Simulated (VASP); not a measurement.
# Al4Ni (R-3c) in VASP: a series of runs

Al4Ni is run at these levels: PBE; tasks: single point, relaxation of cell and atoms.

All numbers are computed with VASP 6.6.1; they aren't measurements. Logs are shortened: lines on timing, memory, paths and dates and some standing lists are left out, and cuts for length are marked.

### 1 The cell of the first run

The structure is trigonal, space group R-3c (No. 167). Conventional cell: a = 7.307 Å, b = 7.307 Å, c = 10.197 Å, α = 90.00°, β = 90.00°, γ = 120.00°. Within 3.3 Å of Al (site symmetry 2) lie 2 Ni at 2.44 Å and 9 Al at 2.76 to 3.30 Å. Al (site symmetry 32) has 2 Ni at 2.55 Å and 9 Al at 2.76 to 2.85 Å within 3.4 Å. Within 3.2 Å of Ni (site symmetry -3) lie 8 Al at 2.44 to 2.55 Å.

The cell was generated, and may not be a known phase.

### 2 Single point, PBE

INCAR

```
SYSTEM = Al4Ni
PREC     = Accurate       ! precision mode
ENCUT    = 520            ! plane-wave cutoff, eV
EDIFF    = 1E-6           ! SCF threshold, eV
ISMEAR   = 0              ! smearing method
SIGMA    = 0.1            ! smearing width, eV
LREAL    = .False.        ! projectors in reciprocal space
LASPH    = .True.         ! aspherical terms in the spheres
NELM     = 100            ! most SCF steps
ALGO     = Fast           ! electronic algorithm
ISIF     = 2              ! what is computed and relaxed
LWAVE    = .False.        ! write WAVECAR
LCHARG   = .False.        ! write CHGCAR
GGA      = PE             ! functional
NBANDS   = 33             ! bands
```

KPOINTS

```
Automatic mesh
0
Gamma
  6 6 6
  0 0 0
```

POSCAR

```
Al4Ni
1.0
    3.6534290221      2.1093082294      3.3990248956
   -3.6534290221      2.1093082294      3.3990248956
    0.0000000000     -4.2186164587      3.3990248957
Al Ni
8 2
Direct
    0.8716156244      0.6283843756      0.2500000000
    0.2500000000      0.8716156244      0.6283843756
    0.6283843756      0.2500000000      0.8716156244
    0.1283843756      0.3716156244      0.7500000000
    0.7500000000      0.1283843756      0.3716156244
    0.3716156244      0.7500000000      0.1283843756
    0.2500000000      0.2500000000      0.2500000000
    0.7500000000      0.7500000000      0.7500000000
    0.0000000000      0.0000000000      0.0000000000
    0.5000000000      0.5000000000      0.5000000000
```

Potentials or basis: VASP PAW PBE potentials, release 64 (Al, Ni).

Run with:

```console
$ cat potpaw_PBE.64/Al/POTCAR potpaw_PBE.64/Ni/POTCAR > POTCAR
$ mpirun -np 1 vasp_std > vasp.out
```

OUTCAR:

```text
SYSTEM = Al4Ni
   PREC = Accurate
   ENCUT = 520
   EDIFF = 1E-6
   ISMEAR = 0
   LREAL = .False.
   LASPH = .True.
   NELM = 100
   ISIF = 2
   GGA = PE

 ion  position               nearest neighbor table
   1  0.872  0.628  0.250-   9 2.44  10 2.44   7 2.76   6 2.85   5 2.85   5 2.85   6 2.85   8 2.85
                             8 2.85   4 3.30   4 3.30
   2  0.250  0.872  0.628-   9 2.44  10 2.44   7 2.76   4 2.85   8 2.85   4 2.85   8 2.85   6 2.85
                             6 2.85   5 3.30   5 3.30
   3  0.628  0.250  0.872-  10 2.44   9 2.44   7 2.76   4 2.85   8 2.85   8 2.85   4 2.85   5 2.85
                             5 2.85   6 3.30   6 3.30
   4  0.128  0.372  0.750-   9 2.44  10 2.44   8 2.76   2 2.85   3 2.85   2 2.85   3 2.85   7 2.85
                             7 2.85   1 3.30   1 3.30
   5  0.750  0.128  0.372-   9 2.44  10 2.44   8 2.76   7 2.85   1 2.85   1 2.85   7 2.85   3 2.85
                             3 2.85   2 3.30   2 3.30
   6  0.372  0.750  0.128-  10 2.44   9 2.44   8 2.76   7 2.85   1 2.85   7 2.85   1 2.85   2 2.85
                             2 2.85   3 3.30   3 3.30
   7  0.250  0.250  0.250-   9 2.55  10 2.55   2 2.76   3 2.76   1 2.76   6 2.85   5 2.85   6 2.85
                             5 2.85   4 2.85   4 2.85
   8  0.750  0.750  0.750-   9 2.55  10 2.55   5 2.76   6 2.76   4 2.76   2 2.85   3 2.85   3 2.85
                             2 2.85   1 2.85   1 2.85
   9  0.000  0.000  0.000-   1 2.44   4 2.44   2 2.44   5 2.44   3 2.44   6 2.44   7 2.55   8 2.55

  10  0.500  0.500  0.500-   1 2.44   4 2.44   3 2.44   6 2.44   5 2.44   2 2.44   7 2.55   8 2.55

  LATTYP: Found a trigonal (rhomboedric) cell.
 ALAT       =     5.4175728022
 COS(alpha) =     0.0904599396

  Lattice vectors:

 A1 = (   3.6534290221,   2.1093082294,   3.3990248956)
 A2 = (  -3.6534290221,   2.1093082294,   3.3990248956)
 A3 = (   0.0000000000,  -4.2186164587,   3.3990248957)

Analysis of symmetry for initial positions (statically):
=====================================================================
 Subroutine PRICEL returns:
 Original cell was already a primitive cell.

 Routine SETGRP: Setting up the symmetry group for a
 trigonal (rhombohedral) supercell.

 Subroutine GETGRP returns: Found 12 space group operations
 (whereof  6 operations were pure point group operations)
 out of a pool of 12 trial point group operations.

The static configuration has the point symmetry S_6 .
 The point group associated with its full space group is D_3d.

Analysis of symmetry for dynamics (positions and initial velocities):
[... 140 lines left out ...]
   NUPDOWN=      -1.0000    fix difference up-down
   EMIN   =  10.00;   EMAX   =-10.00  energy-range for DOS
   EFERMI =   0.00;   METHOD = LEGACY
   ISMEAR =     0;   SIGMA  =   0.10  broadening in eV -4-tet -1-fermi 0-gaus
   EFERMI_NEDOS =   21; number of points for ismear=-14 and -15
   IALGO  =     68    algorithm
   IMIX   =      4    mixing-type and parameters
     AMIX     =   0.40;   BMIX     =  1.00
     AMIX_MAG =   1.60;   BMIX_MAG =  1.00
  volume/ion in A,a.u.               =      15.72       106.06
  Fermi-wavevector in a.u.,A,eV,Ry     =   1.070969  2.023838 15.605540  1.146975
  Thomas-Fermi vector in A             =   2.206695
   LORBIT       =      0    0 simple, 1 ext, 2 COOP (PROOUT), +10 PAW based schemes
   GGA     = PE    functional components
   LHFCALC =     F    Hartree Fock is set to
   AEXX    =    0.0000 exact exchange contribution
   IVDW    =     0    specifies the selected vdW correction
   LEPSILON=     F    determine dielectric tensor
   LRPA    =     F    only Hartree local field effects (RPA)
 non-spin polarized calculation
 RMM-DIIS sequential band-by-band and
 Gauss-broadening in eV      SIGMA  =   0.10
  energy-cutoff  :      520.00
  volume of cell :      157.16
 maximum number of plane-waves:      4254
   NGX = 21   NGY = 21   NGZ = 21

 number of electron      43.9999975 magnetization

 Free energy of the ion-electron system (eV)
  ---------------------------------------------------
  ext. energy  EPLUGINS =         0.00000000
  ---------------------------------------------------
  free energy    TOTEN  =       -42.84492538 eV

  energy without entropy =      -42.82533156  energy(sigma->0) =      -42.83512847

 E-fermi :   7.9490     XC(G=0): -10.4923

 val. band max:        7.9001869766   @ k =  -0.1667   0.1667   0.0000
 cond. band min:       7.9546456825   @ k =   0.3333   0.3333   0.1667
 fundamental gap:      0.0544587059
 Fermi energy:         7.9490438758

 k-point     1 :       0.0000    0.0000    0.0000
  band No.  band energies     occupation
      1      -2.7599      2.00000
      2       1.9517      2.00000
      3       2.1240      2.00000
      4       2.1240      2.00000
      5       2.1798      2.00000
      6       2.1798      2.00000
[... 853 lines left out ...]
     32      12.2632      0.00000
     33      13.1152      0.00000

 [... further k-points ...]

------------------------ aborting loop because EDIFF is reached ----------------------------------------

  FORCE on cell =-STRESS in cart. coord.  units (eV):
  Direction    XX          YY          ZZ          XY          YZ          ZX
  --------------------------------------------------------------------------------------
  -------------------------------------------------------------------------------------
  Total        0.0024134      0.0024134     -0.0301720      0.0000000     -0.0000000      0.0000000
  in kB        0.0246029      0.0246029     -0.3075876      0.0000000     -0.0000000      0.0000000
  external PRESSURE =      -0.0861273 kB  Pullay stress =       0.0000000 kB

 VOLUME and BASIS-vectors are now :
 -----------------------------------------------------------------------------
  energy-cutoff  :      520.00
  volume of cell :      157.16
      direct lattice vectors                 reciprocal lattice vectors
     3.653429022  2.109308229  3.399024896     0.136857729  0.079014847  0.098067341
    -3.653429022  2.109308229  3.399024896    -0.136857729  0.079014847  0.098067341
     0.000000000 -4.218616459  3.399024896     0.000000000 -0.158029694  0.098067341

 POSITION                                       TOTAL-FORCE (eV/Angst)
 -----------------------------------------------------------------------------------
      0.88863      2.10931      5.94829         0.004223     -0.000000     -0.000000
     -2.27103     -0.28508      5.94829        -0.002111      0.003657     -0.000000
      1.38240     -1.82423      5.94829        -0.002111     -0.003657      0.000000
     -0.88863     -2.10931      4.24878        -0.004223      0.000000     -0.000000
      2.27103      0.28508      4.24878         0.002111     -0.003657      0.000000
     -1.38240      1.82423      4.24878         0.002111      0.003657     -0.000000
      0.00000      0.00000      2.54927        -0.000000      0.000000      0.000000
      0.00000      0.00000      7.64781        -0.000000     -0.000000      0.000000
      0.00000      0.00000      0.00000        -0.000000      0.000000      0.000000
      0.00000      0.00000      5.09854        -0.000000     -0.000000      0.000000
 -----------------------------------------------------------------------------------
    total drift:                               -0.000000      0.000000     -0.000000

  FREE ENERGIE OF THE ION-ELECTRON SYSTEM (eV)
  ---------------------------------------------------
  free  energy   TOTEN  =       -42.8449253848 eV

  energy  without entropy=      -42.8253315583  energy(sigma->0) =      -42.83512847
```

OSZICAR:

```text
N       E                     dE             d eps       ncg     rms          rms(c)
DAV:   1     0.191120575278E+03    0.19112E+03   -0.16542E+04  2112   0.120E+03
DAV:   2    -0.320800049075E+02   -0.22320E+03   -0.21038E+03  2167   0.252E+02
[... 11 lines left out ...]
RMM:  14    -0.428455397960E+02   -0.30328E-03   -0.22256E-03  2622   0.280E-01    0.247E-01
RMM:  15    -0.428449055014E+02    0.63429E-03   -0.21068E-03  2386   0.377E-01    0.261E-02
RMM:  16    -0.428449207137E+02   -0.15212E-04   -0.19204E-04  2596   0.101E-01    0.235E-02
RMM:  17    -0.428449278538E+02   -0.71401E-05   -0.72797E-05  2726   0.397E-02    0.243E-02
RMM:  18    -0.428449253340E+02    0.25198E-05   -0.76221E-06  2182   0.192E-02    0.133E-02
RMM:  19    -0.428449253848E+02   -0.50772E-07   -0.23064E-06  1617   0.746E-03
   1 F= -.42844925E+02 E0= -.42835128E+02  d E =-.195938E-01
```

stdout:

```text
POSCAR found type information on POSCAR AlNi
 POSCAR found :  2 types and      10 ions
 scaLAPACK will be used
 LDA part: xc-table for (Slater+PW92), standard interpolation
 POSCAR, INCAR and KPOINTS ok, starting setup
 FFT: planning ... GRIDC
 FFT: planning ... GRID_SOFT
 FFT: planning ... GRID
 WAVECAR not read
 entering main loop
```

It took 1.8 min on 1 thread of AMD EPYC 9R45 (Zen 5), shared host; peak memory 0.28 GiB.

Results:

```
Free energy            : -42.8449 eV
Pressure               : 0.0 GPa
Largest force          : 0.004 eV/Å
Band gap on the k mesh : zero (bands 22 and 23 overlap by 2.04 eV)
```

Forces on the atoms (eV/Å):
```
Al   0.004  0.000  0.000
Al  -0.002  0.004  0.000
Al  -0.002 -0.004  0.000
Al  -0.004  0.000  0.000
Al   0.002 -0.004  0.000
Al   0.002  0.004  0.000
Al   0.000  0.000  0.000
Al   0.000  0.000  0.000
Ni   0.000  0.000  0.000
Ni   0.000  0.000  0.000
```

Levels at points of the mesh, in eV from the Fermi level:
```tsv
k point	band 19	band 20	band 21	band 22	band 23	band 24	band 25	band 26
(0.00, 0.00, 0.00)	-1.61	-1.61	-0.50	-0.50	-0.18	0.41	0.41	0.96
(0.50, 0.00, 0.00)	-1.61	-1.61	-0.59	-0.59	0.72	0.72	1.45	1.45
(0.50, 0.50, 0.00)	-1.46	-1.27	-0.94	-0.40	0.38	1.15	1.81	2.05
(0.50, 0.50, 0.50)	1.40	1.40	1.40	1.40	1.70	1.70	2.73	2.73
```

### 3 Single point, PBE, collinear spin, ferromagnetic start

This run uses another cell than the first one, of 15.86 Å³/atom.

INCAR

```
ALGO = Normal
EDIFF = 1E-6
ENCUT = 520
GGA = PE
ISIF = 2
ISMEAR = 0
ISPIN = 2
LASPH = True
LCHARG = False
LMAXMIX = 4
LORBIT = 11
LREAL = False
LWAVE = False
MAGMOM = 0 0 0 0 0 0 0 0 2 2
NBANDS = 37
NELM = 150
PREC = Accurate
SIGMA = 0.2
```

KPOINTS

```
k-points
0
Gamma
  3 3 3
```

POSCAR

```
Al4Ni
1.0
    3.5833982095      2.0688759195      3.5655170376
   -3.5833982095      2.0688759195      3.5655170376
    0.0000000000     -4.1377518431      3.5655170352
Al Ni
8 2
Direct
    0.8705054853      0.6294945147      0.2500000000
    0.2500000000      0.8705054853      0.6294945147
    0.6294945147      0.2500000000      0.8705054853
    0.1294945147      0.3705054853      0.7500000000
    0.7500000000      0.1294945147      0.3705054853
    0.3705054853      0.7500000000      0.1294945147
    0.2500000000      0.2500000000      0.2500000000
    0.7500000000      0.7500000000      0.7500000000
    0.0000000000      0.0000000000      0.0000000000
    0.5000000000      0.5000000000      0.5000000000
```

Potentials or basis: VASP PAW PBE potentials, release 64 (Al, Ni).

Run with:

```console
$ cat potpaw_PBE.64/Al/POTCAR potpaw_PBE.64/Ni/POTCAR > POTCAR
$ mpirun -np 1 vasp_std > vasp.out
```

It took 55 s on 1 thread of AMD EPYC 9R45 (Zen 5), shared host; peak memory 0.28 GiB.

It converged, with:

```yaml
Free_energy: -42.6240 eV
Pressure: 0.2 GPa
Largest_force: 0.009 eV/Å
Band_gap_on_the_k_mesh: zero (filled and empty bands overlap)
Net_moment: 0.00 μB per cell
Valence_electrons_inside_the_program's_atomic_spheres: Al 0.78, 0.80 (each value once); Ni 9.50
```

Forces on the atoms (eV/Å):
```
Al   0.009  0.000  0.000
Al  -0.004  0.007  0.000
Al  -0.004 -0.007  0.000
Al  -0.009  0.000  0.000
Al   0.004 -0.007  0.000
Al   0.004  0.007  0.000
Al   0.000  0.000  0.000
Al   0.000  0.000  0.000
Ni   0.000  0.000  0.000
Ni   0.000  0.000  0.000
```

Stress tensor (GPa, compression positive):
```
 0.38  0.00  0.00
 0.00  0.38  0.00
 0.00  0.00 -0.09
```

Levels at points of the mesh, in eV from the Fermi level:
Spin up:
| k point | band 18 | band 19 | band 20 | band 21 | band 22 | band 23 | band 24 | band 25 |
| --- | --- | --- | --- | --- | --- | --- | --- | --- |
| (0.00, 0.00, 0.00) | -2.00 | -1.53 | -1.53 | -0.41 | 0.08 | 0.08 | 0.41 | 0.41 |
Spin down:
```csv
k point,band 18,band 19,band 20,band 21,band 22,band 23,band 24,band 25
"(0.00, 0.00, 0.00)",-2.00,-1.53,-1.53,-0.41,0.08,0.08,0.41,0.41
```

Caveat: the k points lie up to 0.39 Å⁻¹ apart, too coarse for converged energies and pressures of a metal; the moments typed at the start vanished in this run.

### 4 Relaxation of cell and atoms, PBE

This run uses another cell than the first one, of 15.86 Å³/atom.

INCAR

```
SYSTEM = Al4Ni
PREC = Accurate
ENCUT = 600
EDIFF = 1E-6
ISMEAR = 0
SIGMA = 0.1
LREAL = .FALSE.
LASPH = .TRUE.
NELM = 100
ALGO = Fast
ISIF = 3
LWAVE = .FALSE.
LCHARG = .FALSE.
GGA = PE
IBRION = 2
NSW = 100
EDIFFG = -0.01
```

KPOINTS

```
Automatic mesh
0
G
  6 6 6
  0 0 0
```

POSCAR, as its differences from that of step 3:

```diff
@@ -2,5 +2,5 @@
 1.0
-    3.5833982095      2.0688759195      3.5655170376
-   -3.5833982095      2.0688759195      3.5655170376
-    0.0000000000     -4.1377518431      3.5655170352
+    3.5833982095      2.0688759209      3.5655170368
+   -3.5833982095      2.0688759209      3.5655170368
+    0.0000000000     -4.1377518417      3.5655170368
 Al Ni
```

Potentials or basis: VASP PAW PBE potentials, release 64 (Al, Ni).

Run with:

```console
$ cat potpaw_PBE.64/Al/POTCAR potpaw_PBE.64/Ni/POTCAR > POTCAR
$ mpirun -np 1 vasp_std > vasp.out
```

OUTCAR:

```text
SYSTEM = Al4Ni
   PREC = Accurate
   ENCUT = 600
   EDIFF = 1E-6
   ISMEAR = 0
   LREAL = .FALSE.
   LASPH = .TRUE.
   NELM = 100
   ISIF = 3
   GGA = PE
   IBRION = 2
   NSW = 100
   EDIFFG = -0.01

 ion  position               nearest neighbor table
   1  0.871  0.629  0.250-   9 2.41  10 2.41   7 2.72   8 2.86   8 2.86   5 2.86   6 2.86   5 2.86
                             6 2.86   4 3.30   4 3.30
   2  0.250  0.871  0.629-   9 2.41  10 2.41   7 2.72   6 2.86   6 2.86   8 2.86   4 2.86   4 2.86
                             8 2.86   5 3.30   5 3.30
   3  0.629  0.250  0.871-  10 2.41   9 2.41   7 2.72   5 2.86   5 2.86   8 2.86   4 2.86   8 2.86
                             4 2.86   6 3.30   6 3.30
   4  0.129  0.371  0.750-   9 2.41  10 2.41   8 2.72   7 2.86   7 2.86   3 2.86   2 2.86   2 2.86
                             3 2.86   1 3.30   1 3.30
   5  0.750  0.129  0.371-   9 2.41  10 2.41   8 2.72   3 2.86   3 2.86   1 2.86   7 2.86   1 2.86
                             7 2.86   2 3.30   2 3.30
[... 447 lines left out ...]
 E-fermi :   7.9705     XC(G=0): -10.5010

 val. band max:        7.9184276539   @ k =  -0.1667   0.1667   0.0000
 cond. band min:       7.9709683239   @ k =   0.3333   0.3333   0.1667
 fundamental gap:      0.0525406699
 Fermi energy:         7.9705227358

 k-point     1 :       0.0000    0.0000    0.0000
  band No.  band energies     occupation
      1      -2.7517      2.00000
      2       1.9646      2.00000
      3       2.1314      2.00000
      4       2.1314      2.00000
      5       2.1996      2.00000
      6       2.1996      2.00000
[... 733 lines left out ...]
     27       9.7207      0.00000
     28      10.4347      0.00000

 [... further k-points ...]

------------------------ aborting loop because EDIFF is reached ----------------------------------------

  FORCE on cell =-STRESS in cart. coord.  units (eV):
  Direction    XX          YY          ZZ          XY          YZ          ZX
  --------------------------------------------------------------------------------------
  -------------------------------------------------------------------------------------
  Total       -0.0123327     -0.0123327      0.0245683      0.0000000      0.0000000     -0.0000000
  in kB       -0.1259837     -0.1259837      0.2509757      0.0000000      0.0000000     -0.0000000
  external PRESSURE =      -0.0003306 kB  Pullay stress =       0.0000000 kB
[... 25 lines left out ...]
  FREE ENERGIE OF THE ION-ELECTRON SYSTEM (eV)
  ---------------------------------------------------
  free  energy   TOTEN  =       -42.8449419015 eV

  energy  without entropy=      -42.8252403557  energy(sigma->0) =      -42.83509113

 reached required accuracy - stopping structural energy minimisation
```

OSZICAR:

```text
N       E                     dE             d eps       ncg     rms          rms(c)
DAV:   1     0.211311861861E+03    0.21131E+03   -0.18501E+04  1792   0.159E+03
DAV:   2    -0.285750142776E+02   -0.23989E+03   -0.23259E+03  1796   0.306E+02
DAV:   3    -0.451123664542E+02   -0.16537E+02   -0.15685E+02  2272   0.877E+01
[... 153 lines left out ...]
RMM:   4    -0.428449596191E+02   -0.72953E-04   -0.19228E-03  1792   0.208E-01    0.631E-02
RMM:   5    -0.428449385532E+02    0.21066E-04   -0.23495E-04  1830   0.169E-01    0.121E-02
RMM:   6    -0.428449427865E+02   -0.42333E-05   -0.54672E-05  1881   0.628E-02    0.151E-02
RMM:   7    -0.428449413320E+02    0.14545E-05   -0.21956E-05  1803   0.438E-02    0.497E-03
RMM:   8    -0.428449419015E+02   -0.56950E-06   -0.82468E-06  1590   0.271E-02
  16 F= -.42844942E+02 E0= -.42835091E+02  d E =-.651513E-03
```

It took 18 min on 1 thread of AMD EPYC 9R45 (Zen 5), shared host; peak memory 0.4 GiB.

What came out:

```yaml
Free_energy: -42.8449 eV
Relaxed_volume: 15.68 Å³/atom
Relaxed_cell: a = 5.413 Å, b = 5.413 Å, c = 5.413 Å, α = 84.87°, β = 84.87°, γ = 84.87°
Space_group_after_relaxing_to_0.1_Å: R-3c (No. 167)
Energy_gained_by_relaxing: 7.8 meV/atom
Ionic_steps: 16
Pressure_after_relaxing: 0.0 GPa
Largest_force_after_relaxing: 0.007 eV/Å
Band_gap_on_the_k_mesh: zero (bands 22 and 23 overlap by 2.05 eV)
```

Forces on the atoms (eV/Å):
```
Al  -0.007  0.000  0.000
Al   0.003 -0.006  0.000
Al   0.003  0.006  0.000
Al   0.007  0.000  0.000
Al  -0.003  0.006  0.000
Al  -0.003 -0.006  0.000
Al   0.000  0.000  0.000
Al   0.000  0.000  0.000
Ni   0.000  0.000  0.000
Ni   0.000  0.000  0.000
```

The path:
```tsv
step	energy change (eV)	largest force (eV/Å)	pressure (GPa)	volume (Å³)
1	0.0000	0.0021	0.22	158.60
2	-0.0264	0.0004	-0.34	159.08
3	-0.0588	0.0061	-1.36	160.08
4	-0.0763	0.0225	-0.23	157.81
5	-0.0772	0.0288	-0.05	157.34
6	-0.0758	0.0413	0.47	156.40
7	-0.0773	0.0315	-0.02	157.15
8	-0.0771	0.0346	0.25	156.90
9	-0.0772	0.0323	0.17	157.08
10	-0.0775	0.0238	-0.14	157.42
11	-0.0775	0.0250	-0.07	157.37
12	-0.0775	0.0245	-0.04	157.39
13	-0.0775	0.0241	-0.06	157.41
14	-0.0777	0.0210	-0.06	157.35
15	-0.0781	0.0119	0.02	157.18
16	-0.0782	0.0068	0.00	156.84
```

Final structure:
```xyz
10
Lattice="3.6526 2.1088 3.3936 -3.6526 2.1088 3.3936 0.0000 -4.2176 3.3936" Properties=species:S:1:pos:R:3 pbc="T T T"
Al    0.8931    2.1088    5.9388
Al   -2.2728   -0.2810    5.9388
Al    1.3797   -1.8279    5.9388
Al   -0.8931   -2.1088    4.2420
Al    2.2728    0.2810    4.2420
Al   -1.3797    1.8279    4.2420
Al    0.0000    0.0000    2.5452
Al    0.0000    0.0000    7.6356
Ni    3.6526   -2.1088    6.7872
Ni    0.0000    0.0000    5.0904
```

Spin polarisation is off, so any magnetic state and its effect on volume and gap are missing.

The gap in the log of VASP goes by the Fermi energy; the results here count the filled bands.